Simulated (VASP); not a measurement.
A run of VASP 6.6.1 is set up as follows.

The input INCAR:

```
PREC     = Accurate       # precision mode
ENCUT    = 520            # plane-wave cutoff, eV
EDIFF    = 1E-6           # SCF threshold, eV
ISMEAR   = 0              # smearing method
SIGMA    = 0.05           # smearing width, eV
LREAL    = Auto         
LASPH    = True           # aspherical terms in the spheres
NELM     = 120            # most SCF steps
ALGO     = Normal         # electronic algorithm
ISIF     = 2              # what is computed and relaxed
LWAVE    = False          # write WAVECAR
LCHARG   = False          # write CHGCAR
LDIPOL   = True         
IDIPOL   = 3            
DIPOL    = 0.5 0.5 0.414
GGA      = PE             # functional
NBANDS   = 168            # bands
GGA_COMPAT= False        
NELMDL   = -8           
NCORE    = 4
```

KPOINTS

```
Automatic mesh
0
Gamma
  2 2 1
```

POSCAR

```
CaF2
1.0
    7.7929342729      0.0000000000      0.0000000000
   -3.8964671365      6.7488790504      0.0000000000
    0.0000000000      0.0000000000     28.9328302365
F Ca
24 12
Direct
    0.5000000000      0.5000000000      0.2765025037
    0.5000000000      0.0000000000      0.2765025037
    0.0000000000      0.5000000000      0.2765025037
    0.0000000000      0.0000000000      0.2765025037
    0.6666666667      0.3333333333      0.3314824705
    0.6666666667      0.8333333333      0.3314824705
    0.1666666667      0.3333333333      0.3314824705
    0.1666666667      0.8333333333      0.3314824705
    0.8333333333      0.6666666667      0.3864624374
    0.8333333333      0.1666666667      0.3864624374
    0.3333333333      0.6666666667      0.3864624374
    0.3333333333      0.1666666667      0.3864624374
    0.0027524015      0.5013686080      0.4413447180
   -0.0006671189     -0.0002968710      0.4419315023
    0.4988240845      0.5017088087      0.4413221027
    0.4988664464     -0.0026236347      0.4414048594
    0.1657776894      0.8359394686      0.4968925197
    0.1659525165      0.3298294471      0.4968345326
    0.6687702871      0.8342258783      0.4971176797
    0.6657310762      0.3334788570      0.4932810777
    0.3312588518      0.6651645954      0.5524704495
    0.3479010308      0.1741504351      0.5524026601
    0.8274529240      0.6524726356      0.5516167972
    0.8273271784      0.1753229594      0.5512228050
    0.3333333333      0.1666666667      0.3039924871
    0.3333333333      0.6666666667      0.3039924871
    0.8333333333      0.1666666667      0.3039924871
    0.8333333333      0.6666666667      0.3039924871
    0.6666280024      0.3334469102      0.4131774637
    0.6679976198      0.8340118715      0.4141081964
    0.1660054959      0.3316985711      0.4141007109
    0.1659447128      0.8343229086      0.4141013919
   -0.0007989713      0.4996308785      0.5219694357
   -0.0016443189     -0.0004058410      0.5278245406
    0.5008613423      0.4991350671      0.5223698526
    0.5007795402      0.0018710337      0.5225030765
```

Potentials or basis: VASP PAW PBE potentials, release 64 (F, Ca_sv).

Run with:

```sh
$ cat potpaw_PBE.64/F/POTCAR potpaw_PBE.64/Ca_sv/POTCAR > POTCAR
$ mpirun -np 4 vasp_std > vasp.out
```

(1) Predict the largest force.

(2) Estimate the band gap on the k mesh.

Answers

(1) 0.435 eV/Å.

(2) 6.44 eV.

Caveat: the k points lie up to 0.47 Å⁻¹ apart.

Timing: a run of the PBE single point behind this (36 atoms in its input) took 9 min on 4 MPI ranks of Intel Xeon 6975P-C (Granite Rapids). The host was shared, so the time is rough.
